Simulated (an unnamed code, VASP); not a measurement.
ReB2 in VASP and in the unnamed code

```xyz
6
Lattice="2.9099 0.0000 0.0000 -1.4549 2.5200 0.0000 0.0000 0.0000 7.4968" Properties=species:S:1:pos:R:3 pbc="T T T"
Re    0.0000    1.6800    1.8742
Re    1.4549    0.8400    5.6226
B     0.0000    1.6800    4.1054
B     1.4549    0.8400    0.3570
B     0.0000    1.6800    7.1398
B     1.4549    0.8400    3.3914
```

Alike in both runs: task relaxation of cell and atoms; functional LDA; k mesh 15 × 15 × 6; occupations gaussian, width 0.1 eV; no spin polarisation.

|  | VASP | unnamed code |
| --- | --- | --- |
| version | VASP 6.6.1 | unnamed code |
| potentials or method | VASP PAW LDA potentials, release 64 (Re, B) | scalar-relativistic, plane waves, PAW |
| plane-wave cutoff (eV) | 600 | 420 |
| valence electrons in the cell | 26 | 42 |

|  | VASP | unnamed code | unnamed code less VASP |
| --- | --- | --- | --- |
| gap on the k mesh at the Fermi level, each at its own relaxed structure (eV) | none | none | - |
| relaxed volume (Å³/atom) | 8.90 | 8.83 | -0.062 |
| relaxed length of the cell vector where the two differ most in proportion (Å) | 7.439 | 7.417 | -0.0217 |

LDA's correlation is that of Perdew and Zunger in VASP and of Perdew and Wang (1992) in the unnamed code. A gap of «none» marks a metal or a gap that the smearing closes. VASP's potentials hold 26 valence electrons a cell and the unnamed code's 42, so a difference there can come from the potentials and not from the codes.

Neither program's run includes spin-orbit coupling.

How long it took:

- unnamed code: 25 s of wall time on 2 threads of an Arm Neoverse V2, started by `dft run input.yaml --threads 2 --pin off --max-ram 5120MiB --backend cpu --events-out ev --progress --plain --runs-dir out`.

Each run was timed once on a host shared with other jobs, which can slow it. The unnamed code's time covers its whole relaxation, of 7 steps. The unnamed code was a development build.
